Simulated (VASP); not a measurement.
Here is a VASP 6.6.1 calculation.

The input INCAR:

```
PREC = Accurate
ENCUT = 520
EDIFF = 1E-6
ISMEAR = 0
SIGMA = 0.05
LREAL = False
LASPH = True
NELM = 100
ALGO = Normal
ISIF = 2
LWAVE = False
LCHARG = False
GGA = PE
NBANDS = 10
```

KPOINTS

```
regular mesh
0
Gamma
  22 22 22
```

File POSCAR:

```
Fe
1.0
   -1.3932011820      1.3932011820      1.3932011820
    1.3932011820     -1.3932011820      1.3932011820
    1.3932011820      1.3932011820     -1.3932011820
Fe
1
Direct
    0.0000000000      0.0000000000      0.0000000000
```

Potentials or basis: VASP PAW PBE potentials, release 64 (Fe).

The run is started by

```bash
$ cat potpaw_PBE.64/Fe/POTCAR > POTCAR
$ mpirun -np 1 vasp_std > vasp.out
```

Task: Predict the pressure.

Result: -8.2 GPa.

Task: Predict the band gap on the k mesh.

Result: Zero (band 4 reaches 7.38 eV, above the bottom of band 5 at 5.36 eV).

Caveat: the run has no spin polarisation. Spin polarisation is off, so any magnetic state and its effect on volume and gap are missing.

Time and hardware: the PBE single point behind this took 22 s (wall time) on one MPI rank of AMD EPYC 7R13 (Zen 3). The host was shared with other jobs.
